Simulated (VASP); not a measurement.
Here is a VASP 6.6.1 calculation.

The input INCAR:

```
PREC = Accurate ; ENCUT = 400
EDIFF = 1E-6 ; ISMEAR = 0
SIGMA = 0.1 ; LREAL = False
LASPH = True ; NELM = 120
ALGO = Normal ; ISIF = 2
LWAVE = False ; LCHARG = False
LDIPOL = True ; IDIPOL = 3
DIPOL = 0.5 0.5 0.294 ; GGA = PE
NBANDS = 14 ; GGA_COMPAT = False
NELMDL = -8
```

The input KPOINTS:

```
Automatic mesh
0
Gamma
  6 6 1
```

File POSCAR:

```
SbPd
1.0
    3.7414376572      0.0000000000      0.0000000000
    0.0000000000      3.7414376572      0.0000000000
    0.0000000000      0.0000000000     23.8000000000
Sb Pd
1 1
Direct
    0.0000000000      0.0000000000      0.2941176471
    0.5000000000      0.5000000000      0.2941176471
```

Potentials or basis: VASP PAW PBE potentials, release 64 (Sb, Pd).

Launch:

```bash
$ cat potpaw_PBE.64/Sb/POTCAR potpaw_PBE.64/Pd/POTCAR > POTCAR
$ mpirun -np 1 vasp_std > vasp.out
```

(1) Estimate the band gap on the k mesh.

## Answers

(1) zero (an odd number of electrons rules out a gap without spin polarisation).

Caveat: spin-orbit coupling is left out, which moves the levels of the heavy elements; an odd number of electrons without spin polarisation forces a metal; a magnetic or distorted state may lie lower.

Time and hardware: the PBE single point behind this (2 atoms in its input) took 46 s of wall time on one MPI rank of Intel Xeon 8259CL. The host was shared with other jobs, which can slow a run.
